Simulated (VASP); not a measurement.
Write the native input for VASP 6.6.1 that does the following.

- Task: single point
- Functional: r2SCAN
- Potentials or basis: VASP PAW PBE potentials, release 64 (B, N)
- Cutoff: 660 eV
- k mesh: 12 × 12 × 12
- Occupations: gaussian, width 0.02 eV
- Spin: no spin polarisation
- Dipole correction: no
- Further INCAR settings: ALGO = Normal; EDIFF = 1e-06; NBANDS = 11

BN:

```
B N
1.0
     0.00000    1.80442    1.80442
     1.80442    0.00000    1.80442
     1.80442    1.80442    0.00000
B N
1 1
Direct
  0.00000 0.00000 0.00000
  0.25000 0.25000 0.25000
```

One way to write it, as run:

POSCAR

```
BN
1.0
    0.0000000000      1.8044241099      1.8044241099
    1.8044241099      0.0000000000      1.8044241099
    1.8044241099      1.8044241099      0.0000000000
B N
1 1
Direct
    0.0000000000      0.0000000000      0.0000000000
    0.2500000000      0.2500000000      0.2500000000
```

INCAR.step1

```
PREC = Accurate
ENCUT = 660
ISMEAR = 0
SIGMA = 0.02
LREAL = False
LASPH = True
NELM = 120
NBANDS = 11
GGA = PE
ALGO = Normal
EDIFF = 1E-5
LWAVE = True
LCHARG = False
GGA_COMPAT = False
```

INCAR.step2

```
PREC = Accurate
ENCUT = 660
EDIFF = 1E-6
ISMEAR = 0
SIGMA = 0.02
LREAL = False
LASPH = True
NELM = 120
ALGO = Normal
ISIF = 2
LWAVE = False
LCHARG = False
METAGGA = R2SCAN
LMIXTAU = True
NBANDS = 11
ISTART = 1
GGA_COMPAT = False
```

KPOINTS

```
regular mesh
0
Gamma
  12 12 12
```

Potentials or basis: VASP PAW PBE potentials, release 64 (B, N).

Run with:

```sh
$ cat potpaw_PBE.64/B/POTCAR potpaw_PBE.64/N/POTCAR > POTCAR
$ cp INCAR.step1 INCAR
$ mpirun -np 1 vasp_std > vasp.out
$ cp INCAR.step2 INCAR
$ mpirun -np 1 vasp_std > vasp.out
```

Results of the run:

```json
{
 "Pressure": "1.5 GPa",
 "Band gap on the k mesh": "4.98 eV (least direct gap 9.55 eV)"
}
```

Caveat: the PAW data sets were made with another functional, which shifts forces and pressure a little.

It took 59 s on 1 thread of AMD EPYC (Zen 3), with other jobs on the host, peak memory 0.11 GiB.
